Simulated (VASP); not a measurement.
Input of a VASP 6.6.1 run:

Contents of INCAR:

```
  PREC = Accurate
  ENCUT = 520
  EDIFF = 1E-6
  ISMEAR = 0
  SIGMA = 0.02
  LREAL = F
  LASPH = T
  NELM = 100
  ALGO = Normal
  ISIF = 2
  LWAVE = F
  LCHARG = F
  LDIPOL = T
  IDIPOL = 3
  DIPOL = 0.5 0.5 0.378
  GGA = PE
  NBANDS = 11
```

File KPOINTS:

```
regular mesh
0
Gamma
  12 12 1
```

POSCAR

```
MgO
1.0
    3.3016081898      0.0000000000      0.0000000000
   -1.6508040949      2.8592765657      0.0000000000
    0.0000000000      0.0000000000     23.8000000000
Mg O
1 1
Direct
    0.3333333333      0.6666666667      0.3781512605
    0.6666666667      0.3333333333      0.3781512605
```

Potentials or basis: VASP PAW PBE potentials, release 64 (Mg, O).

The run is started by

```sh
$ cat potpaw_PBE.64/Mg/POTCAR potpaw_PBE.64/O/POTCAR > POTCAR
$ mpirun -np 1 vasp_std > vasp.out
```

What does it give for the band gap on the k mesh?

3.37 eV, indirect (least direct gap 3.70 eV).

Cost: the PBE single point behind this (2 atoms in its input) took 1.7 min of wall time on one MPI rank of Intel Xeon Platinum 8488C (Sapphire Rapids). The host was shared with other jobs, which can slow a run.
